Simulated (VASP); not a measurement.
Ir, 1 atom in the cell. The structure is cubic, space group Fm-3m (No. 225). The conventional cell has a = 3.839 Å, b = 3.839 Å, c = 3.839 Å, α = 90.00°, β = 90.00°, γ = 90.00°. Within 3.6 Å of Ir (site symmetry m-3m) lie 12 Ir at 2.71 Å. 

| Item | Value |
| --- | --- |
| Program | VASP 6.6.1 |
| Task | electric field gradients |
| Functional | PBE |
| Potentials or basis | VASP PAW PBE potentials, release 64 (Ir) |
| Cutoff | 400 eV |
| k mesh | 18 × 18 × 18 |
| Occupations | fermi-dirac, width 0.05 eV |
| Spin | non-collinear spin, zero start, spin-orbit coupling |
| Starting moments | [[0.0, 0.0, 0.0]] μB |
| Dipole correction | no |
| Further INCAR settings | ALGO = Normal; EDIFF = 1e-08; NBANDS = 20 |

Potentials or basis: VASP PAW PBE potentials, release 64 (Ir).

The run is started by

```console
$ cat potpaw_PBE.64/Ir/POTCAR > POTCAR
$ mpirun -np 1 vasp_ncl > vasp.out
```

Hardware: 1 thread of Intel Xeon 8481C, on a shared host.

Question: Estimate the wall time of this run.

Answer: Run time: 82 s on 1 thread of Intel Xeon 8481C, with other jobs on the host, peak memory 0.19 GiB. Counts: scf iterations 15, k points 195.
